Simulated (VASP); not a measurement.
NbC, 2 atoms in the cell. Symmetry: Fm-3m, No. 225, cubic system. The conventional cell has a = 4.441 Å, b = 4.441 Å, c = 4.441 Å, α = 90.00°, β = 90.00°, γ = 90.00°. Nb (site symmetry m-3m) has 6 C at 2.22 Å within 2.9 Å. C (site symmetry m-3m) has 6 Nb at 2.22 Å within 2.9 Å. 

```yaml
Program: VASP 6.6.1
Task: elastic constants
Functional: PBEsol
Potentials_or_basis: VASP PAW PBE potentials, release 64 (Nb_sv, C)
Cutoff: 600 eV
k_mesh: 18 × 18 × 18
Occupations: fermi-dirac, width 0.05 eV
Spin: no spin polarisation
Dipole_correction: no
Ions_in_elastic_constants: relaxed
Further_INCAR_settings: ALGO = Normal; EDIFF = 1e-08; IBRION = 6; POTIM = 0.015; NSW = 1; ISIF = 3
```

Potentials or basis: VASP PAW PBE potentials, release 64 (Nb_sv, C).

The run is started by

```bash
$ cat potpaw_PBE.64/Nb_sv/POTCAR potpaw_PBE.64/C/POTCAR > POTCAR
$ mpirun -np 1 vasp_std > vasp.out
```

Hardware: 1 thread of Oxide Virtual Turin-like Processor (shared host).

**Question.** Estimate the wall time of this run.

**Answer.** Run time: 45 min on 1 thread of Oxide Virtual Turin-like Processor, on a shared host, peak memory 0.9 GiB. Counts: scf iterations 187, k points 195.
